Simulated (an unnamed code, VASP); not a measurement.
One calculation of Cr, two programs

```
CELL_PARAMETERS angstrom
-1.41496 1.41496 1.41496
1.41496 -1.41496 1.41496
1.41496 1.41496 -1.41496
ATOMIC_POSITIONS crystal
Cr 0.00000 0.00000 0.00000
```

Alike in both runs: task single point; functional r2SCAN; k mesh 15 × 15 × 15; occupations fermi-dirac, width 0.01 eV; no spin polarisation.

```csv
,VASP,unnamed code
version,VASP 6.6.1,unnamed code
potentials or method,"VASP PAW PBE potentials, release 64 (Cr_pv)","plane waves (500 eV) with PAW, scalar-relativistic"
plane-wave cutoff (eV),550,500
valence electrons in the cell,12,14
```

The unnamed code gave:

* pressure (GPa): -0.1

Q: What did VASP give for the same quantities?

A: Pressure (GPa): 0.5.

VASP's potentials were made for PBE, not for r2SCAN. VASP's potentials hold 12 valence electrons a cell and the unnamed code's 14, so a difference there can come from the potentials and not from the codes.

Run times:

- unnamed code: 1.4 s of wall time on 2 threads of an Arm Neoverse V1, started by `dft run input.yaml --threads 2 --pin off --max-ram 5120MiB --backend cpu --events-out ev --progress --plain --runs-dir out`.

Each time is that of a single run on a shared host, so it is rough. A time includes anything else that the run computed. The unnamed code was a development build.
